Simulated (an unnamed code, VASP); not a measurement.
## One calculation of V, two programs

```
V
1.0
    -1.51294    1.51294    1.51294
     1.51294   -1.51294    1.51294
     1.51294    1.51294   -1.51294
V
1
Direct
  0.00000 0.00000 0.00000
```

Alike in both runs: task single point; functional LDA; k mesh 8 × 8 × 8; occupations gaussian, width 0.1 eV; no spin polarisation.

|  | VASP | unnamed code |
| --- | --- | --- |
| version | VASP 6.6.1 | unnamed code |
| potentials or method | VASP PAW LDA potentials, release 64 (V_sv) | scalar-relativistic, plane waves, PAW |
| plane-wave cutoff (eV) | 500 | 420 |
| valence electrons in the cell | 13 | 13 |

```tsv
	VASP	unnamed code	unnamed code less VASP
gap on the k mesh at the Fermi level (eV)	none	none	-
pressure (GPa)	-18.3	-18.5	-0.19
```

The unnamed code warns that its potentials were made for another functional, while VASP's fit it. LDA's correlation is that of Perdew and Zunger in VASP and of Perdew and Wang (1992) in the unnamed code. A gap of «none» marks a metal or a gap that the smearing closes.

The k mesh is coarse, so the values compare programs but aren't converged.

Run times:

- unnamed code: 0.74 s of wall time on 2 threads of an Intel Xeon at 2.6 GHz (Ice Lake), started by `dft run input.yaml --threads 2 --pin off --max-ram 6144MiB --backend cpu --events-out ev --progress --plain --runs-dir out`.

Each run was timed once on a shared host, so it is rough. A run may also have computed things that aren't shown. The unnamed code was a development build. These times show the scale of the cost.
